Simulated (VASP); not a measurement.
## PbSe: single point with PBE

Crystal: PbSe.

```
Pb Se
1.0
     0.00000    3.10890    3.10890
     3.10890    0.00000    3.10890
     3.10890    3.10890    0.00000
Pb Se
1 1
Direct
  0.00000 0.00000 0.00000
  0.50000 0.50000 0.50000
```

* Program: VASP 6.6.1
* Task: single point
* Functional: PBE
* Potentials or basis: VASP PAW PBE potentials, release 64 (Pb_d, Se)
* Cutoff: 500 eV
* k mesh: 10 × 10 × 10
* Occupations: gaussian, width 0.02 eV
* Spin: no spin polarisation

```json
{"Pressure": "0.0 GPa", "Band gap on the k mesh": "0.44 eV"}
```

Levels at points of the mesh, in eV from the valence-band top:
| k point | band 6 | band 7 | band 8 | band 9 | band 10 | band 11 | band 12 | band 13 | band 14 | band 15 |
| --- | --- | --- | --- | --- | --- | --- | --- | --- | --- | --- |
| (0.00, 0.00, 0.00) | -13.17 | -6.34 | -1.64 | -1.64 | -1.64 | 4.64 | 4.64 | 4.64 | 6.65 | 6.65 |
| (0.50, 0.00, 0.00) | -12.22 | -8.52 | -1.26 | -1.26 | 0.00 | 0.44 | 1.83 | 1.83 | 8.53 | 10.10 |
| (0.50, 0.50, 0.00) | -11.91 | -7.28 | -4.56 | -2.91 | -2.91 | 3.92 | 5.47 | 5.47 | 5.88 | 11.22 |

Wall time 36 s on 1 thread of Intel(R) Xeon(R) Processor (Emerald Rapids), with other jobs on the host, peak memory 0.2 GiB.

Caveat: spin-orbit coupling is left out, which moves the levels of the heavy elements. A k mesh can miss the band edges.
